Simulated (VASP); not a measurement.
# CdO (Fm-3m) in VASP: single point with PBEsol

Aim: the single point of CdO with PBEsol.

All numbers are computed with VASP 6.6.1; they aren't measurements. Logs are shortened: lines on timing, memory, paths and dates and some standing lists are left out, and cuts for length are marked.

### 1 The cell of the first run

Symmetry: Fm-3m, No. 225, cubic system. Conventional cell: a = 4.699 Å, b = 4.699 Å, c = 4.699 Å, α = 90.00°, β = 90.00°, γ = 90.00°. Within 3.1 Å of Cd (site symmetry m-3m) lie 6 O at 2.35 Å. Within 3.1 Å of O (site symmetry m-3m) lie 6 Cd at 2.35 Å.

### 2 Single point, PBEsol

The input, INCAR:

```
SYSTEM = CdO
PREC = Accurate
ENCUT = 600
EDIFF = 1E-6
ISMEAR = -1
SIGMA = 0.01
LREAL = .False.
LASPH = .True.
NELM = 120
ALGO = Normal
ISIF = 2
LWAVE = .False.
LCHARG = .False.
GGA = PS
NBANDS = 16
GGA_COMPAT = .False.
```

The input, KPOINTS:

```
regular mesh
0
Gamma
  8 8 8
  0 0 0
```

The input, POSCAR:

```
CdO
1.0
    3.3226950000      0.0000000000      0.0000000000
    1.6613475000      2.8775382790      0.0000000000
    1.6613475000      0.9591794263      2.7129691070
Cd O
1 1
Direct
    0.0000000000      0.0000000000      0.0000000000
    0.5000000000      0.5000000000      0.5000000000
```

Potentials or basis: VASP PAW PBE potentials, release 64 (Cd, O).

The run is started by

```console
$ cat potpaw_PBE.64/Cd/POTCAR potpaw_PBE.64/O/POTCAR > POTCAR
$ mpirun -np 1 vasp_std > vasp.out
```

OUTCAR:

```text
SYSTEM = CdO
   PREC = Accurate
   ENCUT = 600
   EDIFF = 1E-6
   ISMEAR = -1
   LREAL = .False.
   LASPH = .True.
   NELM = 120
   ISIF = 2
   GGA = PS

 ion  position               nearest neighbor table
   1  0.000  0.000  0.000-   2 2.35   2 2.35   2 2.35   2 2.35   2 2.35   2 2.35
   2  0.500  0.500  0.500-   1 2.35   1 2.35   1 2.35   1 2.35   1 2.35   1 2.35

  LATTYP: Found a face centered cubic cell.
 ALAT       =     4.6990003326

  Lattice vectors:

 A1 = (   3.3226950000,   0.0000000000,   0.0000000000)
 A2 = (   1.6613475000,   2.8775382790,   0.0000000000)
 A3 = (   1.6613475000,   0.9591794263,   2.7129691070)

Analysis of symmetry for initial positions (statically):
=====================================================================
 Subroutine PRICEL returns:
 Original cell was already a primitive cell.

 Routine SETGRP: Setting up the symmetry group for a
 face centered cubic supercell.

 Subroutine GETGRP returns: Found 48 space group operations
 (whereof 48 operations were pure point group operations)
 out of a pool of 48 trial point group operations.

The static configuration has the point symmetry O_h .

Analysis of symmetry for dynamics (positions and initial velocities):
=====================================================================
 Subroutine PRICEL returns:
 Original cell was already a primitive cell.

 Routine SETGRP: Setting up the symmetry group for a
 face centered cubic supercell.

 Subroutine GETGRP returns: Found 48 space group operations
 (whereof 48 operations were pure point group operations)
 out of a pool of 48 trial point group operations.

The dynamic configuration has the point symmetry O_h .

 Subroutine INISYM returns: Found 48 space group operations
 (whereof 48 operations are pure point group operations),
 and found     1 'primitive' translations

----------------------------------------------------------------------------------------

                                     Primitive cell

  volume of cell :      25.9392

  direct lattice vectors                    reciprocal lattice vectors
     3.322695000  0.000000000  0.000000000     0.300960515 -0.173759635 -0.122866616
     1.661347500  2.877538279  0.000000000     0.000000000  0.347519269 -0.122866616
     1.661347500  0.959179426  2.712969107     0.000000000  0.000000000  0.368599848

  length of vectors
     3.322695000  3.322695000  3.322695000     0.368599848  0.368599848  0.368599848

[... 79 lines left out ...]
   NELM   =    120;   NELMIN=  2; NELMDL= -5     # of ELM steps
   EDIFF  = 0.1E-05   stopping-criterion for ELM
   LREAL  =      F    real-space projection
   EDIFFG = 0.1E-04   stopping-criterion for IOM
   NSW    =      0    number of steps for IOM
   IBRION =     -1    ionic relax: 0-MD 1-quasi-New 2-CG
   NFREE  =      0    steps in history (QN), initial steepest desc. (CG)
   ISIF   =      2    stress and relaxation
   ISYM   =      2    0-nonsym 1-usesym 2-fastsym
   POTIM  = 0.5000    time-step for ionic-motion
   TEBEG  =    0.0;   TEEND  =   0.0 temperature during run
   PSTRESS=    0.0 pullay stress
   NELECT =      18.0000    total number of electrons
   NUPDOWN=      -1.0000    fix difference up-down
   EMIN   =  10.00;   EMAX   =-10.00  energy-range for DOS
   EFERMI =   0.00;   METHOD = LEGACY
   ISMEAR =    -1;   SIGMA  =   0.01  broadening in eV -4-tet -1-fermi 0-gaus
   EFERMI_NEDOS =   21; number of points for ismear=-14 and -15
   IALGO  =     38    algorithm
   IMIX   =      4    mixing-type and parameters
     AMIX     =   0.40;   BMIX     =  1.00
     AMIX_MAG =   1.60;   BMIX_MAG =  1.00
  volume/ion in A,a.u.               =      12.97        87.52
  Fermi-wavevector in a.u.,A,eV,Ry     =   1.449373  2.738918 28.581518  2.100682
  Thomas-Fermi vector in A             =   2.567107
   LORBIT       =      0    0 simple, 1 ext, 2 COOP (PROOUT), +10 PAW based schemes
   GGA     = PS    functional components
   LHFCALC =     F    Hartree Fock is set to
   AEXX    =    0.0000 exact exchange contribution
   IVDW    =     0    specifies the selected vdW correction
   LEPSILON=     F    determine dielectric tensor
   LRPA    =     F    only Hartree local field effects (RPA)
 non-spin polarized calculation
  energy-cutoff  :      600.00
  volume of cell :       25.94
 maximum number of plane-waves:       893
   NGX = 13   NGY = 13   NGZ = 13

 number of electron      18.0000002 magnetization

 Free energy of the ion-electron system (eV)
  ---------------------------------------------------
  ext. energy  EPLUGINS =         0.00000000
  ---------------------------------------------------
  free energy    TOTEN  =        -8.50621196 eV

  energy without entropy =       -8.50609099  energy(sigma->0) =       -8.50615148

 E-fermi :   1.9019     XC(G=0): -11.9636

 val. band max:        1.8822950894   @ k =   0.5000  -0.0000   0.0000
 cond. band min:       2.7509827372   @ k =   0.1250  -0.0000   0.0000
 fundamental gap:      0.8686876479
 Fermi energy:         1.9018979894

 k-point     1 :       0.0000    0.0000    0.0000
  band No.  band energies     occupation
      1     -15.4435      2.00000
      2      -4.7780      2.00000
      3      -4.7780      2.00000
      4      -4.7780      2.00000
      5      -4.4733      2.00000
      6      -4.4733      2.00000
[... 433 lines left out ...]
      3      -5.1037      2.00000
      4      -5.0995      2.00000
      5      -4.2156      2.00000
      6      -4.2057      2.00000
[... 8 lines left out ...]
     15      21.2551      0.00000
     16      24.7380      0.00000

 [... further k-points ...]

------------------------ aborting loop because EDIFF is reached ----------------------------------------

  FORCE on cell =-STRESS in cart. coord.  units (eV):
  Direction    XX          YY          ZZ          XY          YZ          ZX
  --------------------------------------------------------------------------------------
  -------------------------------------------------------------------------------------
  Total        0.0871404      0.0871404      0.0871404     -0.0000000     -0.0000000      0.0000000
  in kB        5.3823705      5.3823705      5.3823705     -0.0000000     -0.0000000      0.0000000
  external PRESSURE =       5.3823705 kB  Pullay stress =       0.0000000 kB

 VOLUME and BASIS-vectors are now :
 -----------------------------------------------------------------------------
  energy-cutoff  :      600.00
  volume of cell :       25.94
      direct lattice vectors                 reciprocal lattice vectors
     3.322695000  0.000000000  0.000000000     0.300960515 -0.173759635 -0.122866616
     1.661347500  2.877538279  0.000000000     0.000000000  0.347519269 -0.122866616
     1.661347500  0.959179426  2.712969107     0.000000000  0.000000000  0.368599848

 POSITION                                       TOTAL-FORCE (eV/Angst)
 -----------------------------------------------------------------------------------
      0.00000      0.00000      0.00000        -0.000000      0.000000      0.000000
      3.32269      1.91836      1.35648         0.000000     -0.000000      0.000000
 -----------------------------------------------------------------------------------
    total drift:                                0.000000      0.000000      0.000000

  FREE ENERGIE OF THE ION-ELECTRON SYSTEM (eV)
  ---------------------------------------------------
  free  energy   TOTEN  =        -8.5062119644 eV

  energy  without entropy=       -8.5060909859  energy(sigma->0) =       -8.50615148
```

OSZICAR:

```text
N       E                     dE             d eps       ncg     rms          rms(c)
DAV:   1     0.128479898514E+03    0.12848E+03   -0.11221E+04   952   0.130E+03
DAV:   2    -0.617448502284E+01   -0.13465E+03   -0.12252E+03  1064   0.306E+02
DAV:   3    -0.100644536443E+02   -0.38900E+01   -0.38827E+01  1072   0.572E+01
DAV:   4    -0.100744590040E+02   -0.10005E-01   -0.10005E-01  1184   0.285E+00
DAV:   5    -0.100744868936E+02   -0.27890E-04   -0.27890E-04  1104   0.132E-01    0.995E+00
DAV:   6    -0.858044260438E+01    0.14940E+01   -0.41704E+00  1256   0.356E+01    0.903E+00
DAV:   7    -0.853089373372E+01    0.49549E-01   -0.56722E-01   976   0.725E+00    0.474E+00
DAV:   8    -0.850983980324E+01    0.21054E-01   -0.10629E-01   992   0.279E+00    0.627E-01
DAV:   9    -0.850623038726E+01    0.36094E-02   -0.70390E-03  1064   0.836E-01    0.135E-01
DAV:  10    -0.850619201310E+01    0.38374E-04   -0.10904E-03  1016   0.309E-01    0.518E-02
DAV:  11    -0.850621373705E+01   -0.21724E-04   -0.36289E-05  1160   0.640E-02    0.114E-02
DAV:  12    -0.850621206827E+01    0.16688E-05   -0.44409E-06   976   0.304E-02    0.353E-03
DAV:  13    -0.850621196443E+01    0.10384E-06   -0.28247E-07   576   0.571E-03
   1 F= -.85062120E+01 E0= -.85061515E+01  d E =-.120979E-03
```

stdout:

```text
POSCAR found type information on POSCAR CdO
 POSCAR found :  2 types and       2 ions
 scaLAPACK will be used
 -----------------------------------------------------------------------------
|                                                                             |
|                                                                             |
|     You enforced a specific xc type in the INCAR file but a different       |
|     I HOPE YOU KNOW WHAT YOU ARE DOING!                                     |
|                                                                             |
 -----------------------------------------------------------------------------

 LDA part: xc-table for (Slater+PW92), standard interpolation
 POSCAR, INCAR and KPOINTS ok, starting setup
 FFT: planning ... GRIDC
 FFT: planning ... GRID_SOFT
 FFT: planning ... GRID
 WAVECAR not read
 entering main loop
```

It took 16 s on 1 thread of Intel Xeon 6975P-C (Granite Rapids), shared host; peak memory 0.16 GiB.

Results:

```
Free energy            : -8.5062 eV
Pressure               : 0.5 GPa
Band gap on the k mesh : zero (bands 9 and 10 overlap by 0.53 eV)
```

Levels at points of the mesh, in eV from the Fermi level:
| k point | band 5 | band 6 | band 7 | band 8 | band 9 | band 10 | band 11 | band 12 | band 13 | band 14 |
| --- | --- | --- | --- | --- | --- | --- | --- | --- | --- | --- |
| (0.00, 0.00, 0.00) | -6.38 | -6.38 | -1.38 | -1.38 | -1.38 | -0.55 | 14.75 | 16.86 | 16.86 | 16.86 |
| (0.50, 0.00, 0.00) | -6.11 | -6.11 | -3.85 | -0.02 | -0.02 | 4.27 | 7.22 | 11.78 | 11.78 | 17.57 |
| (0.50, 0.50, 0.00) | -5.97 | -5.66 | -4.44 | -2.37 | -2.37 | 3.75 | 8.42 | 11.04 | 13.21 | 13.21 |

Caveat: semilocal functionals underestimate gaps, so a narrow gap can read as zero; the PAW data sets were made with another functional, which shifts forces and pressure a little.
